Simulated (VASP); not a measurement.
Write the native input for VASP 6.6.1 that does the following.

```yaml
Task: single point
Functional: PBE
Potentials_or_basis: VASP PAW PBE potentials, release 64 (V_sv, Mo_sv, Se)
Cutoff: 520 eV
k_mesh: 6 × 6 × 6
Occupations: gaussian, width 0.1 eV
Spin: no spin polarisation
Dipole_correction: no
Further_INCAR_settings: ALGO = Normal; EDIFF = 1e-07; NBANDS = 64
```

The structure of VMo3Se8 lies in POSCAR:

```
VMo3Se8
1.0
    6.6196354315      0.0000000000      0.0000000000
   -3.3098177158      5.7327724474      0.0000000000
    0.0000000000      0.0000000000      7.4401143668
V Mo Se
1 3 8
Direct
    0.0000000000      0.0000000000      0.0000000000
    0.5000000000      0.0000000000      0.0000000000
    0.5000000000      0.5000000000      0.0000000000
    0.0000000000      0.5000000000      0.0000000000
    0.6666666667      0.3333333333      0.2279591824
    0.6743537422      0.8371768711      0.2237765536
    0.1628231289      0.3256462578      0.2237765536
    0.1628231289      0.8371768711      0.2237765536
    0.8371768711      0.1628231289      0.7762234464
    0.8371768711      0.6743537422      0.7762234464
    0.3256462578      0.1628231289      0.7762234464
    0.3333333333      0.6666666667      0.7720408176
```

These files were run (other wordings do the same):

INCAR

```
SYSTEM = VMo3Se8
ALGO = Normal
EDIFF = 1E-7
ENCUT = 520
GGA = PE
ISIF = 2
ISMEAR = 0
LASPH = .TRUE.
LCHARG = .TRUE.
LELF = .TRUE.
LREAL = .FALSE.
LVHAR = .TRUE.
LWAVE = .FALSE.
NBANDS = 64
NELM = 80
PREC = Accurate
SIGMA = 0.1
```

KPOINTS

```
k-points
0
G
  6 6 6
  0 0 0
```

Potentials or basis: VASP PAW PBE potentials, release 64 (V_sv, Mo_sv, Se).

Run with:

```console
$ cat potpaw_PBE.64/V_sv/POTCAR potpaw_PBE.64/Mo_sv/POTCAR potpaw_PBE.64/Se/POTCAR > POTCAR
$ mpirun -np 1 vasp_std > vasp.out
```

It gave:

- Pressure: 0.2 GPa
- Largest force: 0.031 eV/Å
- Band gap on the k mesh: zero (an odd number of electrons rules out a gap without spin polarisation)

Caveat: this functional lacks dispersion, which binds layers or chains, so the pressure and a relaxed spacing across them are unreliable; an odd number of electrons without spin polarisation forces a metal; a magnetic or distorted state may lie lower; the run has no spin polarisation.

Wall time 11 min on 1 thread of AMD EPYC 9R45 96-Core Processor (Zen 5), with other jobs on the host, peak memory 0.66 GiB.
